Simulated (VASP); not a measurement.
TaCl3F:

```
Ta Cl F
1.0
     4.71037    0.00000    0.00000
     0.00000    4.71037    0.00000
     0.00000    0.00000    4.71037
Ta Cl F
1 3 1
Direct
  0.00000 0.00000 0.00000
  0.00000 0.50000 0.50000
  0.50000 0.00000 0.50000
  0.50000 0.50000 0.00000
  0.50000 0.50000 0.50000
```

The cell was generated, and may not be a known phase.

| Quantity | Value |
| --- | --- |
| Program | VASP 6.6.1 |
| Task | relaxation of cell and atoms |
| Functional | PBE |
| Potentials or basis | VASP PAW PBE potentials, release 64 (Ta_sv_GW, Cl, F) |
| Cutoff | 700 eV |
| k mesh | 3 × 3 × 3 |
| Occupations | gaussian, width 0.15 eV |
| Spin | no spin polarisation |

At the start: pressure -5.7 GPa; volume 20.90 Å³/atom.

Where does the relaxation end?

Over 3 steps the energy falls by 46.9 meV/atom and the volume is 18.39 Å³/atom (-12.0 %); space group Pm-3m (No. 221, to 0.1 Å) before and after.

Step by step:
```tsv
step	energy change (eV)	largest force (eV/Å)	pressure (GPa)	volume (Å³)
1	0.0000	0.0000	-5.74	104.51
2	-0.2309	0.0000	-0.88	93.59
3	-0.2347	0.0000	0.17	91.93
```

Final structure:
```
Ta Cl F
1.0
     4.51317    0.00000    0.00000
     0.00000    4.51317    0.00000
     0.00000    0.00000    4.51317
Ta Cl F
1 3 1
Direct
  0.00000 0.00000 0.00000
  0.00000 0.50000 0.50000
  0.50000 0.00000 0.50000
  0.50000 0.50000 0.00000
  0.50000 0.50000 0.50000
```

Caveat: the k points lie up to 0.46 Å⁻¹ apart in the final cell, too coarse for converged energies and pressures of a metal; the highest band is partly filled, so the run has too few bands; an odd number of electrons without spin polarisation forces a metal; a magnetic or distorted state may lie lower.

Timing: the PBE cell relaxation behind this (5 atoms in its input) took 2 min (wall time) on one MPI rank of AMD EPYC 7R13 (Zen 3). Command: `mpirun -np 1 vasp_std > vasp.out`. The host was shared with other jobs, which can slow a run.
